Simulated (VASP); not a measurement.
Write the native input for VASP 6.6.1 that does the following.

```
Task                   : single point
Functional             : PBE
Potentials or basis    : VASP PAW PBE potentials, release 64 (La, Tl_d, Cl)
Cutoff                 : 500 eV
k mesh                 : 2 × 2 × 3
Occupations            : gaussian, width 0.15 eV
Spin                   : no spin polarisation
Dipole correction      : no
Further INCAR settings : ALGO = Normal; EDIFF = 1e-06; NBANDS = 35
```

The structure of LaTlCl4 lies in POSCAR:

```
LaTlCl4
1.0
    6.1496009155      0.0000000027      0.0000000000
   -3.0748004601      5.3257106146      0.0000000000
    0.0000000000      0.0000000000      5.0485127730
La Tl Cl
1 1 4
Direct
    0.6666666667      0.3333333333      0.0000000000
    0.0000000000      0.0000000000      0.0000000000
    0.3333333333      0.6666666667      0.0000000000
    0.6715248720      0.8357624360      0.5000000000
    0.1642375640      0.8357624360      0.5000000000
    0.1642375640      0.3284751280      0.5000000000
```

The cell was generated, and may not be a known phase.

These files were run (other wordings do the same):

INCAR

```
  PREC = Accurate
  ENCUT = 500
  EDIFF = 1E-6
  ISMEAR = 0
  SIGMA = 0.15
  LREAL = False
  LASPH = True
  NELM = 200
  ALGO = Normal
  ISIF = 2
  LWAVE = False
  LCHARG = False
  GGA = PE
  NBANDS = 35
  GGA_COMPAT = False
  LMAXMIX = 6
```

KPOINTS

```
Automatic mesh
0
Gamma
  2 2 3
```

Potentials or basis: VASP PAW PBE potentials, release 64 (La, Tl_d, Cl).

Launch:

```sh
$ cat potpaw_PBE.64/La/POTCAR potpaw_PBE.64/Tl_d/POTCAR potpaw_PBE.64/Cl/POTCAR > POTCAR
$ mpirun -np 1 vasp_std > vasp.out
```

Results of the run:

```json
{
  "Pressure": "-0.1 GPa",
  "Largest force": "0.019 eV/Å",
  "Band gap on the k mesh": "0.19 eV (least direct gap 0.27 eV)"
}
```

Caveat: the k points lie up to 0.59 Å⁻¹ apart; spin-orbit coupling is left out, which moves the levels of the heavy elements.

It took 83 s on 1 thread of Intel Xeon 8481C, with other jobs on the host, peak memory 0.31 GiB.
